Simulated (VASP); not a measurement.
A run of VASP 6.6.1 is set up as follows.

The input POSCAR:

```
Mn
1.0
    0.0000000000      2.3731139295      2.3731139295
    2.3731139295      0.0000000000      2.3731139295
    2.3731139295      2.3731139295      0.0000000000
Mn
2
Direct
    0.0000000000      0.0000000000      0.0000000000
    0.5000000000      0.5000000000      0.5000000000
```

INCAR.step1

```
SYSTEM = Mn
ALGO     = Normal         ! electronic algorithm
EDIFF    = 1E-5           ! SCF threshold, eV
ENCUT    = 520            ! plane-wave cutoff, eV
GGA      = PE             ! functional
ISIF     = 2              ! what is computed and relaxed
ISMEAR   = -1             ! smearing method
ISPIN    = 2              ! spin polarisation
KPAR     = 4            
LASPH    = .TRUE.         ! aspherical terms in the spheres
LCHARG   = .FALSE.        ! write CHGCAR
LMAXMIX  = 4              ! l up to which the mixer works
LORBIT   = 11             ! projections on sites
LREAL    = .FALSE.        ! projectors in reciprocal space
LWAVE    = .TRUE.         ! write WAVECAR
MAGMOM   = 2.238 -2.238   ! initial moments
NBANDS   = 24             ! bands
NELM     = 150            ! most SCF steps
PREC     = Accurate       ! precision mode
SIGMA    = 0.1            ! smearing width, eV
```

Contents of INCAR.step2:

```
SYSTEM = Mn
ALGO     = Normal         ! electronic algorithm
EDIFF    = 1E-6           ! SCF threshold, eV
ENCUT    = 520            ! plane-wave cutoff, eV
GGA      = PE             ! functional
HFSCREEN = 0.2079         ! screening, 1/A
ISIF     = 2              ! what is computed and relaxed
ISMEAR   = -1             ! smearing method
ISPIN    = 2              ! spin polarisation
ISTART   = 1            
KPAR     = 4            
LASPH    = .TRUE.         ! aspherical terms in the spheres
LCHARG   = .FALSE.        ! write CHGCAR
LHFCALC  = .TRUE.         ! exact exchange
LMAXMIX  = 4              ! l up to which the mixer works
LORBIT   = 11             ! projections on sites
LREAL    = .FALSE.        ! projectors in reciprocal space
LWAVE    = .FALSE.        ! write WAVECAR
MAGMOM   = 2.238 -2.238   ! initial moments
NBANDS   = 24             ! bands
NELM     = 150            ! most SCF steps
PREC     = Accurate       ! precision mode
PRECFOCK = Normal       
SIGMA    = 0.1            ! smearing width, eV
```

File KPOINTS:

```
k-points
0
G
  6 6 6
  0 0 0
```

Potentials or basis: VASP PAW PBE potentials, release 64 (Mn_pv).

Command:

```sh
$ cat potpaw_PBE.64/Mn_pv/POTCAR > POTCAR
$ cp INCAR.step1 INCAR
$ mpirun -np 4 vasp_std > vasp.out
$ cp INCAR.step2 INCAR
$ mpirun -np 4 vasp_std > vasp.out
```

(1) What does it give for the net moment?

(2) What does it give for the site moments?

Answers

(1) 0.00 μB per cell.

(2) Mn +3.76, -3.76 μB.

Caveat: the k points lie up to 0.38 Å⁻¹ apart, too coarse for converged energies and pressures of a metal; the antiferromagnetic order is the one typed at the start, and another may lie lower.

Run time: the HSE06 single point behind this (2 atoms in its input) needed 56 min of wall time on 4 MPI ranks of Intel Xeon Platinum 8375C (Ice Lake). The host was shared with other jobs, which can slow a run.
